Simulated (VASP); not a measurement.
Te, 2 atoms in the cell. It takes space group Fd-3m (No. 227, cubic). Conventional cell: a = 7.145 Å, b = 7.145 Å, c = 7.145 Å, α = 90.00°, β = 90.00°, γ = 90.00°. Within 4.1 Å of Te (site symmetry -43m) lie 4 Te at 3.09 Å. This isn't the form of Te at room conditions, which is trigonal, of chains.

* Program: VASP 6.6.1
* Task: single point
* Functional: r2SCAN
* Potentials or basis: VASP PAW PBE potentials, release 64 (Te)
* Cutoff: 520 eV
* k mesh: 13 × 13 × 13
* Occupations: fermi-dirac, width 0.1 eV
* Spin: no spin polarisation
* Dipole correction: no
* Further INCAR settings: ALGO = Normal; EDIFF = 1e-06; NBANDS = 13

Potentials or basis: VASP PAW PBE potentials, release 64 (Te).

Command:

```bash
$ cat potpaw_PBE.64/Te/POTCAR > POTCAR
$ cp INCAR.step1 INCAR
$ mpirun -np 1 vasp_std > vasp.out
$ cp INCAR.step2 INCAR
$ mpirun -np 1 vasp_std > vasp.out
```

Hardware: 1 thread of Intel Xeon 8481C, with other jobs on the host.

Task: Estimate the wall time of this run.

Result: Run time: 4.4 min on 1 thread of Intel Xeon 8481C, on a shared host, peak memory 0.3 GiB. Counts: k points 84.
